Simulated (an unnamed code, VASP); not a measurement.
# SrCl2: VASP beside the unnamed code

```
Sr Cl
1.0
     0.00000    3.55018    3.55018
     3.55018    0.00000    3.55018
     3.55018    3.55018    0.00000
Sr Cl
1 2
Cartesian
  0.0000 0.0000 0.0000
  1.7751 1.7751 1.7751
  5.3253 5.3253 5.3253
```

Change from the starting cell: hydrostatic strain +1.5%.

Alike in both runs: task single point; functional HSE06; k mesh 4 × 4 × 4; no spin polarisation.

|  | VASP | unnamed code |
| --- | --- | --- |
| version | VASP 6.6.1 | unnamed code |
| potentials or method | VASP PAW PBE potentials, release 64 (Sr_sv, Cl) | plane waves, PAW |
| plane-wave cutoff (eV) | 520 | 420 |
| occupations | gaussian, width 0.01 eV | fixed |
| valence electrons in the cell | 24 | 24 |

The unnamed code gave:

- gap on the k mesh at the Fermi level (eV): 6.41
- pressure (GPa): -1.3

**Question.** Which values does VASP return?

**Answer.** gap on the k mesh at the Fermi level (eV): 6.41; pressure (GPa): -1.2.

The unnamed code's warnings: stress exchange threshold loose, stress scf threshold loose.

Cost of the runs:

- unnamed code: 17 s of wall time on 4 threads of an Arm Neoverse V2, started by `dft run input.yaml --threads 4 --pin off --max-ram 4608MiB --backend cpu --events-out ev --progress --plain --runs-dir out`.

Each time is that of a single run on a shared host, so it is rough. A time includes anything else that the run computed. The unnamed code was a development build.
